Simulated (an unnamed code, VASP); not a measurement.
This is a calculation of TlCl for VASP 6.6.1.

File INCAR:

```
PREC = Accurate
ENCUT = 500
EDIFF = 1E-6
ISMEAR = -1
SIGMA = 0.05
LREAL = F
LASPH = T
NELM = 120
ALGO = Normal
ISIF = 2
LWAVE = F
LCHARG = F
GGA = PE
NBANDS = 17
GGA_COMPAT = F
```

The input KPOINTS:

```
Automatic mesh
0
Gamma
  7 7 7
```

Contents of POSCAR:

```
TlCl
1.0
    3.7557331408      0.0000000000      0.0000000000
    0.0000000000      3.7557331408      0.0000000000
    0.0000000000      0.0000000000      3.7557331408
Tl Cl
1 1
Direct
    0.0000000000      0.0000000000      0.0000000000
    0.5000000000      0.5000000000      0.5000000000
```

Potentials or basis: VASP PAW PBE potentials, release 64 (Tl_d, Cl).

The run is started by

```console
$ cat potpaw_PBE.64/Tl_d/POTCAR potpaw_PBE.64/Cl/POTCAR > POTCAR
$ mpirun -np 1 vasp_std > vasp.out
```

Q: Set up the same calculation for the unnamed code. Potentials there: all-electron LAPW, scalar-relativistic.

A: As run (the cutoff follows the program's own potentials):

File input.yaml:

```yaml
crystal:
  lattice:
    - [3.7557331408, 0.0, 0.0]
    - [0.0, 3.7557331408, 0.0]
    - [0.0, 0.0, 3.7557331408]
  atoms:
    - { symbol: Tl, position: [0.0, 0.0, 0.0] }
    - { symbol: Cl, position: [0.5, 0.5, 0.5] }
kpoints:
  mp_grid: { grid: [7, 7, 7] }
scf:
  occupations: { method: fermi_dirac, width: 0.05 }
hamiltonian:
  xc: pbe
  pseudopotentials: { kind: all_electron, lapw: { basis_error: 0.0005 } }
output:
  forces: true
  stress: true
  eigenvalues: true
```

Potentials or basis: all-electron LAPW, scalar-relativistic.

Run with:

```sh
$ dft run input.yaml --threads 1 --pin off --max-ram 3072MiB --backend cpu --events-out ev --progress --plain --runs-dir out
```

Both were run:

|  | VASP | unnamed code | unnamed code less VASP |
| --- | --- | --- | --- |
| gap on the k mesh at the Fermi level (eV) | 2.46 | 2.45 | -0.006 |
| least direct gap on the mesh (eV) | 2.46 | 2.45 | -0.006 |
| pressure (GPa) | 3.2 | 3.3 | +0.09 |

The unnamed code ran all-electron here, and VASP with PAW potentials.

Neither program's run includes spin-orbit coupling.

How long it took:

|  | VASP | unnamed code |
| --- | --- | --- |
| wall time | not given | 2.1 s |
| run on | 1 core | 1 thread |
| processor | Intel Xeon 8259CL | AMD EPYC 9R45 (Zen 5) |
| launch command | `mpirun -np 1 vasp_std > vasp.out` | `dft run input.yaml --threads 1 --pin off --max-ram 3072MiB --backend cpu --events-out ev --progress --plain --runs-dir out` |

Each run was timed once on a host shared with other jobs, which can slow it. A time includes anything else that the run computed. The unnamed code was a development build. These times show the scale of the cost.
